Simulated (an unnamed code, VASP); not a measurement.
## One calculation of GaAs, two programs

```xyz
2
Lattice="0.0000 2.8331 2.8331 2.8331 0.0000 2.8331 2.8331 2.8331 0.0000" Properties=species:S:1:pos:R:3 pbc="T T T"
Ga    0.0000    0.0000    0.0000
As    1.4165    1.4165    1.4165
```

Alike in both runs: task single point; functional HSE06; k mesh 4 × 4 × 4; no spin polarisation.

|  | VASP | unnamed code |
| --- | --- | --- |
| version | VASP 6.6.1 | unnamed code |
| potentials or method | VASP PAW PBE potentials, release 64 (Ga_d, As) | plane waves |
| plane-wave cutoff (eV) | 520 | 420 |
| occupations | gaussian, width 0.01 eV | fixed |
| valence electrons in the cell | 18 | 28 |

```tsv
	VASP	unnamed code	unnamed code less VASP
gap on the k mesh at the Fermi level (eV)	1.41	1.42	+0.003
pressure (GPa)	0.8	0.9	+0.14
```

VASP's potentials hold 18 valence electrons a cell and the unnamed code's 28, so a difference there can come from the potentials and not from the codes. The unnamed code's warnings: stress exchange threshold loose, stress scf threshold loose.

The k mesh is coarse, so the values compare programs but aren't converged.

Time and hardware:

- unnamed code: 10 s of wall time on 4 threads of an Arm Neoverse N1, started by `dft run input.yaml --threads 4 --pin off --max-ram 3686MiB --backend cpu --events-out ev --progress --plain --runs-dir out`.

Each time is that of a single run on a host shared with other jobs, which can slow it. A run may also have computed things that aren't shown. The unnamed code was a development build. These times show the scale of the cost.
